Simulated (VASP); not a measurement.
# TePb4Se3 (I4/mmm) in VASP: further runs, part 2 of 2

VASP 6.6.1. Earlier steps stand in the parts before.

### Step 4. Relaxation of cell and atoms, PBE

File INCAR:

```
SYSTEM = TePb4Se3
  ALGO = Normal
  EDIFF = 1E-6
  EDIFFG = -0.04
  ENCUT = 600
  GGA = PE
  IBRION = 2
  ISIF = 3
  ISMEAR = 0
  LASPH = .True.
  LCHARG = .False.
  LREAL = .False.
  LWAVE = .False.
  NELM = 60
  NSW = 90
  PREC = Accurate
  SIGMA = 0.1
```

File KPOINTS:

```
k-points
0
Gamma
  4 4 4
  0 0 0
```

File POSCAR:

```
TePb4Se3
1.0
   -3.1214129900      3.1214129900      6.2428259800
    3.1214129900     -3.1214129900      6.2428259800
    3.1214129900      3.1214129900     -6.2428259800
Te Pb Se
1 4 3
Direct
    0.5000000000      0.5000000000      0.0000000000
    0.0000000000      0.5000000000      0.5000000000
    0.7500000000      0.7500000000      0.0000000000
    0.5000000000      0.0000000000      0.5000000000
    0.2500000000      0.2500000000      0.0000000000
    0.7500000000      0.2500000000      0.5000000000
    0.2500000000      0.7500000000      0.5000000000
    0.0000000000      0.0000000000      0.0000000000
```

Potentials or basis: VASP PAW PBE potentials, release 64 (Te, Pb_d, Se).

The run is started by

```console
$ cat potpaw_PBE.64/Te/POTCAR potpaw_PBE.64/Pb_d/POTCAR potpaw_PBE.64/Se/POTCAR > POTCAR
$ mpirun -np 1 vasp_std > vasp.out
```

OUTCAR:

```text
SYSTEM = TePb4Se3
   EDIFF = 1E-6
   EDIFFG = -0.04
   ENCUT = 600
   GGA = PE
   IBRION = 2
   ISIF = 3
   ISMEAR = 0
   LASPH = .True.
   LREAL = .False.
   NELM = 60
   NSW = 90
   PREC = Accurate

 ion  position               nearest neighbor table
   1  0.500  0.500  0.000-   2 3.12   3 3.12   4 3.12   5 3.12   4 3.12   2 3.12
   2  0.000  0.500  0.500-   1 3.12   6 3.12   7 3.12   8 3.12   8 3.12   1 3.12
   3  0.750  0.750  0.000-   1 3.12   6 3.12   7 3.12   8 3.12   6 3.12   7 3.12
   4  0.500  0.000  0.500-   1 3.12   6 3.12   7 3.12   8 3.12   1 3.12   8 3.12
   5  0.250  0.250  0.000-   1 3.12   6 3.12   7 3.12   8 3.12   7 3.12   6 3.12
   6  0.750  0.250  0.500-   2 3.12   3 3.12   4 3.12   5 3.12   3 3.12   5 3.12
   7  0.250  0.750  0.500-   2 3.12   3 3.12   4 3.12   5 3.12   5 3.12   3 3.12
   8  0.000  0.000  0.000-   2 3.12   3 3.12   4 3.12   5 3.12   2 3.12   4 3.12

  LATTYP: Found a body centered tetragonal cell.
 ALAT       =     6.2428259800
 C/A-ratio  =     2.0000000000

  Lattice vectors:

 A1 = (  -3.1214129900,   3.1214129900,   6.2428259800)
 A2 = (   3.1214129900,  -3.1214129900,   6.2428259800)
 A3 = (   3.1214129900,   3.1214129900,  -6.2428259800)

Analysis of symmetry for initial positions (statically):
=====================================================================
 Subroutine PRICEL returns:
 Original cell was already a primitive cell.

 Routine SETGRP: Setting up the symmetry group for a
 body centered tetragonal supercell.

 Subroutine GETGRP returns: Found 16 space group operations
 (whereof 16 operations were pure point group operations)
 out of a pool of 16 trial point group operations.

The static configuration has the point symmetry D_4h.

Analysis of symmetry for dynamics (positions and initial velocities):
=====================================================================
 Subroutine PRICEL returns:
 Original cell was already a primitive cell.

 Routine SETGRP: Setting up the symmetry group for a
 body centered tetragonal supercell.

 Subroutine GETGRP returns: Found 16 space group operations
 (whereof 16 operations were pure point group operations)
 out of a pool of 16 trial point group operations.

The dynamic configuration has the point symmetry D_4h.

 Subroutine INISYM returns: Found 16 space group operations
[... 104 lines left out ...]
   ISYM   =      2    0-nonsym 1-usesym 2-fastsym
   POTIM  = 0.5000    time-step for ionic-motion
   TEBEG  =    0.0;   TEEND  =   0.0 temperature during run
   PSTRESS=    0.0 pullay stress
   NELECT =      80.0000    total number of electrons
   NUPDOWN=      -1.0000    fix difference up-down
   EMIN   =  10.00;   EMAX   =-10.00  energy-range for DOS
   EFERMI =   0.00;   METHOD = LEGACY
   ISMEAR =     0;   SIGMA  =   0.10  broadening in eV -4-tet -1-fermi 0-gaus
   EFERMI_NEDOS =   21; number of points for ismear=-14 and -15
   IALGO  =     38    algorithm
   IMIX   =      4    mixing-type and parameters
     AMIX     =   0.40;   BMIX     =  1.00
     AMIX_MAG =   1.60;   BMIX_MAG =  1.00
  volume/ion in A,a.u.               =      30.41       205.23
  Fermi-wavevector in a.u.,A,eV,Ry     =   1.129944  2.135285 17.371558  1.276774
  Thomas-Fermi vector in A             =   2.266639
   LORBIT       =      0    0 simple, 1 ext, 2 COOP (PROOUT), +10 PAW based schemes
   GGA     = PE    functional components
   LHFCALC =     F    Hartree Fock is set to
   AEXX    =    0.0000 exact exchange contribution
   IVDW    =     0    specifies the selected vdW correction
   LEPSILON=     F    determine dielectric tensor
   LRPA    =     F    only Hartree local field effects (RPA)
 conjugate gradient relaxation of ions
 non-spin polarized calculation
 Gauss-broadening in eV      SIGMA  =   0.10
  energy-cutoff  :      600.00
  volume of cell :      243.30
 maximum number of plane-waves:      8225
 NGX is ok and might be reduce to    64

--------------------------------------- Ionic step        1  -------------------------------------------

 number of electron      80.0000001 magnetization

 Free energy of the ion-electron system (eV)
  ---------------------------------------------------
  ext. energy  EPLUGINS =         0.00000000
  ---------------------------------------------------
  free energy    TOTEN  =       -31.83550458 eV

  energy without entropy =      -31.83431366  energy(sigma->0) =      -31.83490912

 E-fermi :   5.1758     XC(G=0):  -9.3917

 val. band max:        5.0680031407   @ k =   0.5000   0.5000   0.0000
 cond. band min:       5.2811055380   @ k =   0.5000   0.5000   0.0000
 fundamental gap:      0.2131023973
 Fermi energy:         5.1757833900

 k-point     1 :       0.0000    0.0000    0.0000
  band No.  band energies     occupation
      1     -11.8652      2.00000
      2     -11.8318      2.00000
      3     -11.8184      2.00000
      4     -11.7757      2.00000
      5     -11.7730      2.00000
      6     -11.7671      2.00000
[... 945 lines left out ...]
--------------------------------------- Ionic step        8  -------------------------------------------

 number of electron      80.0000006 magnetization

 Free energy of the ion-electron system (eV)
  ---------------------------------------------------
  ext. energy  EPLUGINS =         0.00000000
  ---------------------------------------------------
  free energy    TOTEN  =       -31.92391579 eV

  energy without entropy =      -31.92353474  energy(sigma->0) =      -31.92372526

 E-fermi :   4.7972     XC(G=0):  -9.2316

 val. band max:        4.6476366689   @ k =   0.5000   0.5000   0.0000
 cond. band min:       4.9464661118   @ k =   0.5000   0.5000   0.0000
 fundamental gap:      0.2988294429
 Fermi energy:         4.7971883906

 k-point     1 :       0.0000    0.0000    0.0000
  band No.  band energies     occupation
      1     -12.2152      2.00000
      2     -12.2028      2.00000
      3     -12.1856      2.00000
      4     -12.1542      2.00000
      5     -12.1431      2.00000
      6     -12.1415      2.00000
[... 687 lines left out ...]
  FREE ENERGIE OF THE ION-ELECTRON SYSTEM (eV)
  ---------------------------------------------------
  free  energy   TOTEN  =       -31.9239157881 eV

  energy  without entropy=      -31.9235347406  energy(sigma->0) =      -31.92372526

 reached required accuracy - stopping structural energy minimisation
```

Wall time 16 min (1 thread of Intel Xeon 6975P-C (Granite Rapids), shared host); peak memory 0.72 GiB.

Results:

```yaml
Free_energy: -31.9239 eV
Relaxed_volume: 31.51 Å³/atom
Relaxed_cell: a = 7.721 Å, b = 7.721 Å, c = 7.721 Å, α = 131.60°, β = 131.60°, γ = 70.86°
Space_group_after_relaxing_to_0.1_Å: I4/mmm (No. 139)
Energy_gained_by_relaxing: 11.1 meV/atom
Ionic_steps: 8
Pressure_after_relaxing: 0.0 GPa
Band_gap_on_the_k_mesh: 0.30 eV
```

The path:
| step | energy change (eV) | largest force (eV/Å) | pressure (GPa) | volume (Å³) |
| --- | --- | --- | --- | --- |
| 1 | 0.0000 | 0.4270 | 1.72 | 243.30 |
| 2 | -0.0578 | 0.3067 | -0.49 | 254.99 |
| 3 | -0.0595 | 0.3251 | -0.18 | 253.19 |
| 4 | -0.0699 | 0.2624 | -0.14 | 252.85 |
| 5 | -0.0864 | 0.0696 | 0.03 | 251.83 |
| 6 | -0.0869 | 0.0251 | 0.07 | 251.61 |
| 7 | -0.0880 | 0.0114 | -0.05 | 252.34 |
| 8 | -0.0884 | 0.0019 | -0.01 | 252.10 |

Final structure:
```
CELL_PARAMETERS angstrom
-3.16512 3.16512 6.29122
3.16512 -3.16512 6.29122
3.16512 3.16512 -6.29122
ATOMIC_POSITIONS crystal
Te 0.50000 0.50000 0.00000
Pb 0.00000 0.50000 0.50000
Pb 0.75812 0.75812 0.00000
Pb 0.50000 0.00000 0.50000
Pb 0.24188 0.24188 0.00000
Se 0.75000 0.25000 0.50000
Se 0.25000 0.75000 0.50000
Se 0.00000 0.00000 0.00000
```

Levels at points of the mesh, in eV from the valence-band top:
```csv
k point,band 38,band 39,band 40,band 41,band 42,band 43
"(0.00, 0.00, 0.00)",-1.54,-0.70,-0.46,1.79,1.88,3.72
"(0.50, 0.00, 0.00)",-1.06,-0.81,-0.54,1.59,1.65,1.95
"(0.50, 0.50, 0.00)",-0.57,-0.10,0.00,0.30,0.51,1.46
"(0.50, 0.50, 0.50)",-2.21,-1.43,-1.38,2.32,2.41,3.70
```

Caveat: spin-orbit coupling is left out, which moves the levels of the heavy elements. A k mesh can miss the band edges.

### Step 5. Overview

| task | cell | cutoff (eV) | gap on the mesh (eV) | pressure (GPa) | largest force (eV/Å) |
| --- | --- | --- | --- | --- | --- |
| single point | a = 7.646 Å, angles 131.8, 131.8, 70.5°, 8 atoms, atomic positions A | 520 | 0.21 | 1.7 | 0.43 |
| single point | a = 7.729 Å, angles 131.6, 131.6, 70.8°, 8 atoms, atomic positions B | 520 | 0.30 | -0.1 | 0.01 |
| relaxation of cell and atoms | relaxed from a = 7.646 Å, angles 131.8, 131.8, 70.5°, 8 atoms, atomic positions A | 600 | 0.30 | 0.0 | - |

Alike in all rows: level PBE; potentials or basis VASP PAW PBE potentials, release 64 (Te, Pb_d, Se); no spin polarisation; k mesh 4 × 4 × 4; smearing gaussian 0.1 eV.

Caveats: spin-orbit coupling is left out, which moves the levels of the heavy elements.

Absolute energies hang on the potentials; compare differences alone.
